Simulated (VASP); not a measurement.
# Ca2Al2O (P4mm) in VASP: single point with PBE

Aim: the single point of Ca2Al2O with PBE.

Everything below comes from runs of VASP 6.6.1. Logs are shortened: lines on timing, memory, paths and dates and some standing lists are left out, and cuts for length are marked.

## 1. The cell of the first run

The structure is tetragonal, space group P4mm (No. 99). Conventional cell: a = 4.091 Å, b = 4.091 Å, c = 6.052 Å, α = 90.00°, β = 90.00°, γ = 90.00°. Ca (site symmetry 2mm) has 2 O at 2.11 Å and 4 Ca at 2.89 Å and 2 Al at 2.99 to 3.06 Å within 3.1 Å. Al (site symmetry 2mm) has 4 Al at 2.89 Å and 2 Ca at 2.99 to 3.06 Å and 2 O at 3.22 Å within 3.8 Å. Within 2.8 Å of O (site symmetry 4mm) lie 4 Ca at 2.11 Å.

The cell was generated, and may not be a known phase.

## 2. Single point, PBE

Contents of INCAR:

```
SYSTEM = Ca2Al2O
  PREC = Accurate
  ENCUT = 520
  EDIFF = 1E-6
  ISMEAR = 0
  SIGMA = 0.1
  LREAL = .FALSE.
  LASPH = .TRUE.
  NELM = 80
  ALGO = Normal
  ISIF = 2
  LWAVE = .FALSE.
  LCHARG = .FALSE.
  GGA = PE
  NBANDS = 24
```

Contents of KPOINTS:

```
regular mesh
0
G
  4 4 4
  0 0 0
```

Contents of POSCAR:

```
Ca2Al2O
1.0
    4.0912299500      0.0000000000      0.0000000000
    0.0000000000      4.0912299500      0.0000000000
    0.0000000000      0.0000000000      6.0519115900
Ca Al O
2 2 1
Direct
    0.5000000000      0.0000000000      0.2888350800
    0.0000000000      0.5000000000      0.2888350800
    0.5000000000      0.0000000000      0.7951302700
    0.0000000000      0.5000000000      0.7951302700
    0.5000000000      0.5000000000      0.2064830200
```

Potentials or basis: VASP PAW PBE potentials, release 64 (Ca_sv, Al, O).

The run is started by

```console
> cat potpaw_PBE.64/Ca_sv/POTCAR potpaw_PBE.64/Al/POTCAR potpaw_PBE.64/O/POTCAR > POTCAR
> mpirun -np 1 vasp_std > vasp.out
```

OUTCAR:

```text
SYSTEM = Ca2Al2O
   PREC = Accurate
   ENCUT = 520
   EDIFF = 1E-6
   ISMEAR = 0
   LREAL = .FALSE.
   LASPH = .TRUE.
   NELM = 80
   ISIF = 2
   GGA = PE

 ion  position               nearest neighbor table
   1  0.500  0.000  0.289-   5 2.11   5 2.11   2 2.89   2 2.89   2 2.89   2 2.89   3 2.99   3 3.06

   2  0.000  0.500  0.289-   5 2.11   5 2.11   1 2.89   1 2.89   1 2.89   1 2.89   4 2.99   4 3.06

   3  0.500  0.000  0.795-   4 2.89   4 2.89   4 2.89   4 2.89   1 2.99   1 3.06
   4  0.000  0.500  0.795-   3 2.89   3 2.89   3 2.89   3 2.89   2 2.99   2 3.06
   5  0.500  0.500  0.206-   1 2.11   2 2.11   1 2.11   2 2.11

  LATTYP: Found a simple tetragonal cell.
 ALAT       =     4.0912299500
 C/A-ratio  =     1.4792401464

  Lattice vectors:

 A1 = (   4.0912299500,   0.0000000000,   0.0000000000)
 A2 = (   0.0000000000,   4.0912299500,   0.0000000000)
 A3 = (   0.0000000000,   0.0000000000,   6.0519115900)

Analysis of symmetry for initial positions (statically):
=====================================================================
 Subroutine PRICEL returns:
 Original cell was already a primitive cell.

 Routine SETGRP: Setting up the symmetry group for a
 simple tetragonal supercell.

 Subroutine GETGRP returns: Found  8 space group operations
 (whereof  8 operations were pure point group operations)
 out of a pool of 16 trial point group operations.

The static configuration has the point symmetry C_4v.

Analysis of symmetry for dynamics (positions and initial velocities):
=====================================================================
 Subroutine PRICEL returns:
 Original cell was already a primitive cell.

 Routine SETGRP: Setting up the symmetry group for a
 simple tetragonal supercell.

 Subroutine GETGRP returns: Found  8 space group operations
 (whereof  8 operations were pure point group operations)
 out of a pool of 16 trial point group operations.

The dynamic configuration has the point symmetry C_4v.

 Subroutine INISYM returns: Found  8 space group operations
 (whereof  8 operations are pure point group operations),
 and found     1 'primitive' translations

----------------------------------------------------------------------------------------

                                     Primitive cell

  volume of cell :     101.2979

  direct lattice vectors                    reciprocal lattice vectors
     4.091229950  0.000000000  0.000000000     0.244425274  0.000000000  0.000000000
     0.000000000  4.091229950  0.000000000     0.000000000  0.244425274  0.000000000
     0.000000000  0.000000000  6.051911590     0.000000000  0.000000000  0.165237047

  length of vectors
     4.091229950  4.091229950  6.051911590     0.244425274  0.244425274  0.165237047

  position of ions in fractional coordinates (direct lattice)
     0.500000000  0.000000000  0.288835080
     0.000000000  0.500000000  0.288835080
     0.500000000  0.000000000  0.795130270
     0.000000000  0.500000000  0.795130270
     0.500000000  0.500000000  0.206483020

  ion indices of the primitive-cell ions
   primitive index   ion index
                 1           1
                 2           2
                 3           3
                 4           4
                 5           5

----------------------------------------------------------------------------------------

 KPOINTS: regular mesh

Automatic generation of k-mesh.
 Grid dimensions read from file:
 generate k-points for:    4    4    4

 Generating k-lattice:

  Cartesian coordinates                     Fractional coordinates (reciprocal lattice)
     0.061106318  0.000000000  0.000000000     0.250000000  0.000000000  0.000000000
     0.000000000  0.061106318  0.000000000     0.000000000  0.250000000  0.000000000
     0.000000000  0.000000000  0.041309262     0.000000000  0.000000000  0.250000000

  Length of vectors
     0.061106318  0.061106318  0.041309262

  Shift w.r.t. Gamma in fractional coordinates (k-lattice)
     0.000000000  0.000000000  0.000000000

 Subroutine IBZKPT returns following result:
 ===========================================

 Found     18 irreducible k-points:

 Following reciprocal coordinates:
            Coordinates               Weight
  0.000000  0.000000  0.000000      1.000000
  0.250000  0.000000  0.000000      4.000000
  0.500000  0.000000  0.000000      2.000000
  0.250000  0.250000  0.000000      4.000000
  0.500000  0.250000  0.000000      4.000000
  0.500000  0.500000  0.000000      1.000000
[... 10 lines left out ...]
  0.500000  0.250000  0.500000      4.000000
  0.500000  0.500000  0.500000      1.000000
   k-points           NKPTS =     18   k-points in BZ     NKDIM =     18   number of bands    NBANDS=     24
   number of dos      NEDOS =    301   number of ions     NIONS =      5
   total plane-waves  NPLWV =  43200
   dimension x,y,z NGX =    30 NGY =   30 NGZ =   48
   dimension x,y,z NGXF=    60 NGYF=   60 NGZF=   96
   ions per type =               2   2   1
   NGX,Y,Z   is equivalent  to a cutoff of  12.19, 12.19, 13.19 a.u.
   NGXF,Y,Z  is equivalent  to a cutoff of  24.38, 24.38, 26.37 a.u.
 SYSTEM =  Ca2Al2O
   PREC   = accura    normal or accurate (medium, high low for compatibility)
   ISTART =      0    job   : 0-new  1-cont  2-samecut
   ICHARG =      2    charge: 1-file 2-atom 10-const
   ISPIN  =      1    spin polarized calculation?
   LNONCOLLINEAR =      F non collinear calculations
   LSORBIT =      F    spin-orbit coupling
   LASPH  =      T    aspherical Exc in radial PAW
   ENCUT  =  520.0 eV  38.22 Ry    6.18 a.u.   7.61  7.61 11.25*2*pi/ulx,y,z
   NELM   =     80;   NELMIN=  2; NELMDL= -5     # of ELM steps
   EDIFF  = 0.1E-05   stopping-criterion for ELM
   LREAL  =      F    real-space projection
   EDIFFG = 0.1E-04   stopping-criterion for IOM
   NSW    =      0    number of steps for IOM
   IBRION =     -1    ionic relax: 0-MD 1-quasi-New 2-CG
   NFREE  =      0    steps in history (QN), initial steepest desc. (CG)
   ISIF   =      2    stress and relaxation
   ISYM   =      2    0-nonsym 1-usesym 2-fastsym
   POTIM  = 0.5000    time-step for ionic-motion
   TEBEG  =    0.0;   TEEND  =   0.0 temperature during run
   PSTRESS=    0.0 pullay stress
   NELECT =      32.0000    total number of electrons
   NUPDOWN=      -1.0000    fix difference up-down
   EMIN   =  10.00;   EMAX   =-10.00  energy-range for DOS
   EFERMI =   0.00;   METHOD = LEGACY
   ISMEAR =     0;   SIGMA  =   0.10  broadening in eV -4-tet -1-fermi 0-gaus
   EFERMI_NEDOS =   21; number of points for ismear=-14 and -15
   IALGO  =     38    algorithm
   IMIX   =      4    mixing-type and parameters
     AMIX     =   0.40;   BMIX     =  1.00
     AMIX_MAG =   1.60;   BMIX_MAG =  1.00
  volume/ion in A,a.u.               =      20.26       136.72
  Fermi-wavevector in a.u.,A,eV,Ry     =   1.114957  2.106963 16.913792  1.243129
  Thomas-Fermi vector in A             =   2.251557
   LORBIT       =      0    0 simple, 1 ext, 2 COOP (PROOUT), +10 PAW based schemes
   GGA     = PE    functional components
   LHFCALC =     F    Hartree Fock is set to
   AEXX    =    0.0000 exact exchange contribution
   IVDW    =     0    specifies the selected vdW correction
   LEPSILON=     F    determine dielectric tensor
   LRPA    =     F    only Hartree local field effects (RPA)
 non-spin polarized calculation
 Gauss-broadening in eV      SIGMA  =   0.10
  energy-cutoff  :      520.00
  volume of cell :      101.30
 maximum number of plane-waves:      2752
   NGX = 15   NGY = 15   NGZ = 23

 number of electron      32.0000002 magnetization

 Free energy of the ion-electron system (eV)
  ---------------------------------------------------
  ext. energy  EPLUGINS =         0.00000000
  ---------------------------------------------------
  free energy    TOTEN  =       -18.18116926 eV

  energy without entropy =      -18.16721179  energy(sigma->0) =      -18.17419053

 E-fermi :   4.5597     XC(G=0):  -9.4031

 val. band max:        4.4533638274   @ k =   0.5000   0.5000   0.0000
 cond. band min:       4.5825195396   @ k =   0.5000   0.2500   0.5000
 fundamental gap:      0.1291557121
 Fermi energy:         4.5597031825

 k-point     1 :       0.0000    0.0000    0.0000
  band No.  band energies     occupation
      1     -36.2297      2.00000
      2     -35.8688      2.00000
      3     -17.7915      2.00000
      4     -17.7915      2.00000
      5     -17.3908      2.00000
      6     -16.9657      2.00000
[... 16 lines left out ...]
     23       8.1758      0.00000
     24       9.1145      0.00000

 k-point     2 :       0.2500    0.0000    0.0000
  band No.  band energies     occupation
      1     -36.1754      2.00000
      2     -35.9200      2.00000
      3     -17.8884      2.00000
      4     -17.6520      2.00000
      5     -17.3361      2.00000
      6     -17.0935      2.00000
[... 16 lines left out ...]
     23       8.8941      0.00000
     24       9.5921      0.00000

 k-point     3 :       0.5000    0.0000    0.0000
  band No.  band energies     occupation
      1     -36.0495      2.00000
      2     -36.0428      2.00000
      3     -17.9946      2.00000
      4     -17.4064      2.00000
      5     -17.3498      2.00000
      6     -17.2419      2.00000
[... 16 lines left out ...]
     23       8.2058      0.00000
     24       8.3109      0.00000
[... 352 lines left out ...]
 k-point    17 :       0.5000    0.2500    0.5000
  band No.  band energies     occupation
      1     -36.0439      2.00000
      2     -36.0406      2.00000
      3     -18.5938      2.00000
      4     -17.8248      2.00000
      5     -17.1366      2.00000
      6     -17.1285      2.00000
[... 16 lines left out ...]
     23       8.1074      0.00000
     24       9.6072      0.00000

 k-point    18 :       0.5000    0.5000    0.5000
  band No.  band energies     occupation
      1     -36.0383      2.00000
      2     -36.0383      2.00000
      3     -18.9498      2.00000
      4     -18.0088      2.00000
      5     -17.1248      2.00000
      6     -17.1248      2.00000
[... 16 lines left out ...]
     23       7.2495      0.00000
     24      10.2198      0.00000

------------------------ aborting loop because EDIFF is reached ----------------------------------------

  FORCE on cell =-STRESS in cart. coord.  units (eV):
  Direction    XX          YY          ZZ          XY          YZ          ZX
  --------------------------------------------------------------------------------------
  -------------------------------------------------------------------------------------
  Total        7.7814445      7.7814445      5.2862048      0.0000000      0.0000000      0.0000000
  in kB      123.0751718    123.0751718     83.6092281      0.0000000      0.0000000      0.0000000
  external PRESSURE =     109.9198572 kB  Pullay stress =       0.0000000 kB

 VOLUME and BASIS-vectors are now :
 -----------------------------------------------------------------------------
  energy-cutoff  :      520.00
  volume of cell :      101.30
      direct lattice vectors                 reciprocal lattice vectors
     4.091229950  0.000000000  0.000000000     0.244425274  0.000000000  0.000000000
     0.000000000  4.091229950  0.000000000     0.000000000  0.244425274  0.000000000
     0.000000000  0.000000000  6.051911590     0.000000000  0.000000000  0.165237047

 POSITION                                       TOTAL-FORCE (eV/Angst)
 -----------------------------------------------------------------------------------
      2.04561      0.00000      1.74800        -0.000000      0.000000      0.488272
      0.00000      2.04561      1.74800        -0.000000      0.000000      0.488272
      2.04561      0.00000      4.81206        -0.000000      0.000000     -0.354605
      0.00000      2.04561      4.81206        -0.000000     -0.000000     -0.354605
      2.04561      2.04561      1.24962         0.000000      0.000000     -0.267334
 -----------------------------------------------------------------------------------
    total drift:                                0.000000      0.000000     -0.001460

  FREE ENERGIE OF THE ION-ELECTRON SYSTEM (eV)
  ---------------------------------------------------
  free  energy   TOTEN  =       -18.1811692579 eV

  energy  without entropy=      -18.1672117924  energy(sigma->0) =      -18.17419053
```

Run time: 18 s. Hardware: 1 thread of Intel Xeon 6975P-C (Granite Rapids), shared host; peak memory 0.21 GiB.

Results:

* Free energy: -18.1812 eV
* Pressure: 11.0 GPa
* Largest force: 0.488 eV/Å
* Band gap on the k mesh: zero (bands 16 and 17 overlap by 0.91 eV)

Forces in eV/Å, atoms in the order of the input:
```
Ca   0.000  0.000  0.488
Ca   0.000  0.000  0.488
Al   0.000  0.000 -0.355
Al   0.000  0.000 -0.355
O    0.000  0.000 -0.267
```

Caveat: the k points lie up to 0.38 Å⁻¹ apart, too coarse for converged energies and pressures of a metal.

The gap in the log of VASP goes by the Fermi energy; the results here count the filled bands.